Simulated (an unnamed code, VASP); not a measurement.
One calculation of Ge, two programs

```
Ge
1.0
     0.00000    2.81077    2.81077
     2.81077    0.00000    2.81077
     2.81077    2.81077    0.00000
Ge
2
Direct
  0.00000 0.00000 0.00000
  0.25000 0.25000 0.25000
```

Alike in both runs: functional LDA; k mesh 12 × 12 × 12; occupations gaussian, width 0.1 eV; no spin polarisation.

The unnamed code relaxed the structure, and its values are those at the end. VASP's run is a single point on that final structure, the one shown.

|  | VASP | unnamed code |
| --- | --- | --- |
| version | VASP 6.6.1 | unnamed code |
| potentials or method | VASP PAW LDA potentials, release 64 (Ge_d), cutoff 500 eV | scalar-relativistic, plane waves, PAW |
| valence electrons in the cell | 28 | 28 |

The unnamed code gave:

- gap on the k mesh at the Fermi level (eV): none
- pressure (GPa): 0.0

Which values does VASP return?

gap on the k mesh at the Fermi level (eV): none; pressure (GPa): 0.2.

LDA's correlation is that of Perdew and Zunger in VASP and of Perdew and Wang (1992) in the unnamed code. A gap of «none» marks a metal or a gap that the smearing closes.

Run times:

|  | unnamed code | VASP |
| --- | --- | --- |
| wall time | 2.6 s | not given |
| run on | 4 threads | 1 core |
| processor | Intel Xeon 6975P-C (Granite Rapids) | Intel Xeon 8259CL |
| launch command | `dft run input.yaml --threads 4 --pin off --max-ram 10240MiB --backend cpu --events-out ev --progress --plain --runs-dir out` | `mpirun -np 1 vasp_std > vasp.out` |

Each time is that of a single run on a shared host, so it is rough. The unnamed code's time covers its whole relaxation, of 5 steps. The unnamed code was a development build. These times show the scale of the cost.
